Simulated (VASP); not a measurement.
# K3LuN2 (P6/mmm) in VASP: relaxation of cell and atoms with PBE

Aim: the relaxation of cell and atoms of K3LuN2 with PBE.

Program: VASP 6.6.1. These are calculated values, not measurements. Logs are shortened: lines on timing, memory, paths and dates and some standing lists are left out, and cuts for length are marked.

## (1) The cell of the first run

It takes space group P6/mmm (No. 191, hexagonal). The conventional cell has a = 6.073 Å, b = 6.073 Å, c = 5.722 Å, α = 90.00°, β = 90.00°, γ = 120.00°. K (site symmetry mmm) has 4 K at 3.04 Å and 4 N at 3.16 Å within 4.0 Å. Lu (site symmetry 6/mmm) has 2 N at 2.00 Å within 2.6 Å. N (site symmetry 6mm) has 1 N at 1.72 Å and 1 Lu at 2.00 Å within 2.3 Å.

The cell was generated, and may not be a known phase.

## (2) Relaxation of cell and atoms, PBE

File INCAR:

```
ALGO = Normal
EDIFF = 1E-7
EDIFFG = -0.04
ENCUT = 1330
GGA = PE
GGA_COMPAT = F
IBRION = 2
ISIF = 3
ISMEAR = 0
LASPH = T
LCHARG = F
LREAL = F
LWAVE = F
NELM = 120
NELMIN = 4
NSW = 90
PREC = Accurate
SIGMA = 0.1
```

File KPOINTS:

```
k-points
0
Gamma
  3 3 4
```

File POSCAR:

```
K3LuN2
1.0
    6.0726874500      0.0000000000      0.0000000000
   -3.0363437200      5.2591016000      0.0000000000
    0.0000000000      0.0000000000      5.7223188300
K Lu N
3 1 2
Direct
    0.5000000000      0.0000000000      0.5000000000
    0.0000000000      0.5000000000      0.5000000000
    0.5000000000      0.5000000000      0.5000000000
    0.0000000000      0.0000000000      0.0000000000
    0.0000000000      0.0000000000      0.6505019100
    0.0000000000      0.0000000000      0.3494980900
```

Potentials or basis: VASP PAW PBE potentials, release 64 (K_sv, Lu, N_h).

Started as:

```sh
> cat potpaw_PBE.64/K_sv/POTCAR potpaw_PBE.64/Lu/POTCAR potpaw_PBE.64/N_h/POTCAR > POTCAR
> mpirun -np 1 vasp_std > vasp.out
```

OUTCAR:

```text
EDIFF = 1E-7
   EDIFFG = -0.04
   ENCUT = 1330
   GGA = PE
   IBRION = 2
   ISIF = 3
   ISMEAR = 0
   LASPH = T
   LREAL = F
   NELM = 120
   NELMIN = 4
   NSW = 90
   PREC = Accurate

 ion  position               nearest neighbor table
   1  0.500  0.000  0.500-   3 3.04   3 3.04   2 3.04   2 3.04
   2  0.000  0.500  0.500-   3 3.04   3 3.04   1 3.04   1 3.04
   3  0.500  0.500  0.500-   1 3.04   1 3.04   2 3.04   2 3.04
   4  0.000  0.000  0.000-   5 2.00   6 2.00
   5  0.000  0.000  0.651-   4 2.00
   6  0.000  0.000  0.349-   4 2.00

  LATTYP: Found a hexagonal cell.
 ALAT       =     6.0726874500
 C/A-ratio  =     0.9423041902

  Lattice vectors:

 A1 = (   6.0726874500,   0.0000000000,   0.0000000000)
 A2 = (  -3.0363437200,   5.2591016000,   0.0000000000)
 A3 = (   0.0000000000,   0.0000000000,   5.7223188300)

Analysis of symmetry for initial positions (statically):
=====================================================================
 Subroutine PRICEL returns:
 Original cell was already a primitive cell.

 Routine SETGRP: Setting up the symmetry group for a
 hexagonal supercell.

 Subroutine GETGRP returns: Found 24 space group operations
 (whereof 24 operations were pure point group operations)
 out of a pool of 24 trial point group operations.

The static configuration has the point symmetry D_6h.

Analysis of symmetry for dynamics (positions and initial velocities):
=====================================================================
 Subroutine PRICEL returns:
 Original cell was already a primitive cell.

 Routine SETGRP: Setting up the symmetry group for a
 hexagonal supercell.

 Subroutine GETGRP returns: Found 24 space group operations
 (whereof 24 operations were pure point group operations)
 out of a pool of 24 trial point group operations.

The dynamic configuration has the point symmetry D_6h.

 Subroutine INISYM returns: Found 24 space group operations
 (whereof 24 operations are pure point group operations),
 and found     1 'primitive' translations

----------------------------------------------------------------------------------------

                                     Primitive cell

  volume of cell :     182.7530

  direct lattice vectors                    reciprocal lattice vectors
     6.072687450  0.000000000  0.000000000     0.164671739  0.095073272  0.000000000
[... 79 lines left out ...]
   LREAL  =      F    real-space projection
   EDIFFG = -.4E-01   stopping-criterion for IOM
   NSW    =     90    number of steps for IOM
   IBRION =      2    ionic relax: 0-MD 1-quasi-New 2-CG
   NFREE  =      1    steps in history (QN), initial steepest desc. (CG)
   ISIF   =      3    stress and relaxation
   ISYM   =      2    0-nonsym 1-usesym 2-fastsym
   POTIM  = 0.5000    time-step for ionic-motion
   TEBEG  =    0.0;   TEEND  =   0.0 temperature during run
   PSTRESS=    0.0 pullay stress
   NELECT =      62.0000    total number of electrons
   NUPDOWN=      -1.0000    fix difference up-down
   EMIN   =  10.00;   EMAX   =-10.00  energy-range for DOS
   EFERMI =   0.00;   METHOD = LEGACY
   ISMEAR =     0;   SIGMA  =   0.10  broadening in eV -4-tet -1-fermi 0-gaus
   EFERMI_NEDOS =   21; number of points for ismear=-14 and -15
   IALGO  =     38    algorithm
   IMIX   =      4    mixing-type and parameters
     AMIX     =   0.40;   BMIX     =  1.00
     AMIX_MAG =   1.60;   BMIX_MAG =  1.00
  volume/ion in A,a.u.               =      30.46       205.55
  Fermi-wavevector in a.u.,A,eV,Ry     =   1.141784  2.157659 17.737511  1.303670
  Thomas-Fermi vector in A             =   2.278483
   LORBIT       =      0    0 simple, 1 ext, 2 COOP (PROOUT), +10 PAW based schemes
   GGA     = PE    functional components
   LHFCALC =     F    Hartree Fock is set to
   AEXX    =    0.0000 exact exchange contribution
   IVDW    =     0    specifies the selected vdW correction
   LEPSILON=     F    determine dielectric tensor
   LRPA    =     F    only Hartree local field effects (RPA)
 conjugate gradient relaxation of ions
 non-spin polarized calculation
 Gauss-broadening in eV      SIGMA  =   0.10
  energy-cutoff  :     1330.00
  volume of cell :      182.75
 maximum number of plane-waves:     20148
   NGX = 37   NGY = 37   NGZ = 35

--------------------------------------- Ionic step        1  -------------------------------------------

 number of electron      62.0000001 magnetization

 Free energy of the ion-electron system (eV)
  ---------------------------------------------------
  ext. energy  EPLUGINS =         0.00000000
  ---------------------------------------------------
  free energy    TOTEN  =       -21.73513172 eV

  energy without entropy =      -21.71740582  energy(sigma->0) =      -21.72626877

------------------------ aborting loop because EDIFF is reached ----------------------------------------

  FORCE on cell =-STRESS in cart. coord.  units (eV):
  Direction    XX          YY          ZZ          XY          YZ          ZX
  --------------------------------------------------------------------------------------
  -------------------------------------------------------------------------------------
  Total        0.8508614      0.8508614     -1.0844016      0.0000000      0.0000000      0.0000000
  in kB        7.4594162      7.4594162     -9.5068399      0.0000000      0.0000000      0.0000000
  external PRESSURE =       1.8039975 kB  Pullay stress =       0.0000000 kB
[... 101 lines left out ...]
  FREE ENERGIE OF THE ION-ELECTRON SYSTEM (eV)
  ---------------------------------------------------
  free  energy   TOTEN  =       -22.9012628692 eV

  energy  without entropy=      -22.8775307062  energy(sigma->0) =      -22.88939679

[... ionic steps 4 to 19 ...]

--------------------------------------- Ionic step       20  -------------------------------------------

 number of electron      62.0000000 magnetization

------------------------ aborting loop because EDIFF is reached ----------------------------------------
[... 75 lines left out ...]
--------------------------------------- Ionic step       22  -------------------------------------------

 number of electron      62.0000000 magnetization

 Free energy of the ion-electron system (eV)
  ---------------------------------------------------
  ext. energy  EPLUGINS =         0.00000000
  ---------------------------------------------------
  free energy    TOTEN  =       -23.29319649 eV

  energy without entropy =      -23.27421768  energy(sigma->0) =      -23.28370709

 E-fermi :   0.5795     XC(G=0):  -6.8267

 val. band max:        0.5779521190   @ k =   0.3333  -0.0000   0.5000
 cond. band min:       0.6924032554   @ k =   0.3333  -0.0000   0.5000
 fundamental gap:      0.1144511365
 Fermi energy:         0.5794943683

 k-point     1 :       0.0000    0.0000    0.0000
  band No.  band energies     occupation
      1     -55.6421      2.00000
      2     -31.9299      2.00000
      3     -31.8753      2.00000
      4     -31.8753      2.00000
      5     -26.4865      2.00000
      6     -26.4865      2.00000
[... 382 lines left out ...]
  FREE ENERGIE OF THE ION-ELECTRON SYSTEM (eV)
  ---------------------------------------------------
  free  energy   TOTEN  =       -23.2931964920 eV

  energy  without entropy=      -23.2742176834  energy(sigma->0) =      -23.28370709

 reached required accuracy - stopping structural energy minimisation
```

Run time: 1.8 h. Hardware: 1 thread of Intel Xeon 6975P-C (Granite Rapids), shared host; peak memory 1 GiB.

What came out:

| Item | Value |
| --- | --- |
| Free energy | -23.2932 eV |
| Relaxed volume | 40.70 Å³/atom |
| Relaxed cell | a = 7.207 Å, b = 7.207 Å, c = 5.429 Å, α = 90.00°, β = 90.00°, γ = 120.00° |
| Space group after relaxing (to 0.1 Å) | P6/mmm (No. 191) |
| Energy gained by relaxing | 259.7 meV/atom |
| Ionic steps | 22 |
| Pressure after relaxing | 0.0 GPa |
| Largest force after relaxing | 0.012 eV/Å |
| Band gap on the k mesh | zero (bands 31 and 32 overlap by 0.78 eV) |

Forces on the atoms (eV/Å):
```
K    0.000  0.000  0.000
K    0.000  0.000  0.000
K    0.000  0.000  0.000
Lu   0.000  0.000  0.000
N    0.000  0.000 -0.012
N    0.000  0.000  0.012
```

Step by step:
```csv
step,energy change (eV),largest force (eV/Å),pressure (GPa),volume (Å³)
1,0.0000,4.7495,0.18,182.75
2,-1.0785,3.0382,0.42,183.65
3,-1.1661,0.4163,-0.67,183.47
4,-1.1720,0.0025,-0.68,183.50
5,-1.1724,0.2299,-0.60,183.51
6,-1.1485,4.2914,3.48,180.50
7,-1.2607,1.6943,1.18,182.09
8,-1.3213,1.3098,1.80,184.44
9,-1.3387,0.3609,1.46,183.71
10,-1.3826,0.3526,1.10,188.52
11,-1.4655,0.4216,0.09,203.37
12,-1.5016,0.6391,-1.06,234.96
13,-1.5261,0.0945,-0.74,238.48
14,-1.5392,0.7209,-0.32,242.77
15,-1.5513,0.3576,-0.23,243.33
16,-1.5576,0.1253,-0.20,244.07
17,-1.5576,0.1540,-0.24,244.11
18,-1.5576,0.2118,-0.06,244.20
19,-1.5576,0.1906,-0.06,244.16
20,-1.5580,0.0165,0.14,244.15
21,-1.5580,0.0502,0.03,244.15
22,-1.5581,0.0118,0.02,244.23
```

Final structure:
```xyz
6
Lattice="7.2071 0.0000 0.0000 -3.6036 6.2416 0.0000 0.0000 0.0000 5.4292" Properties=species:S:1:pos:R:3 pbc="T T T"
K     3.6036    0.0000    2.7146
K    -1.8018    3.1208    2.7146
K     1.8018    3.1208    2.7146
Lu    0.0000    0.0000    0.0000
N     0.0000    0.0000    3.3365
N     0.0000    0.0000    2.0928
```

Caveat: the k points lie up to 0.34 Å⁻¹ apart in the final cell, too coarse for converged energies and pressures of a metal; the volume moved by over 15 % at a fixed basis, so the end points are rough; spin-orbit coupling is left out, which moves the levels of the heavy elements.

The gap in the log of VASP goes by the Fermi energy; the results here count the filled bands.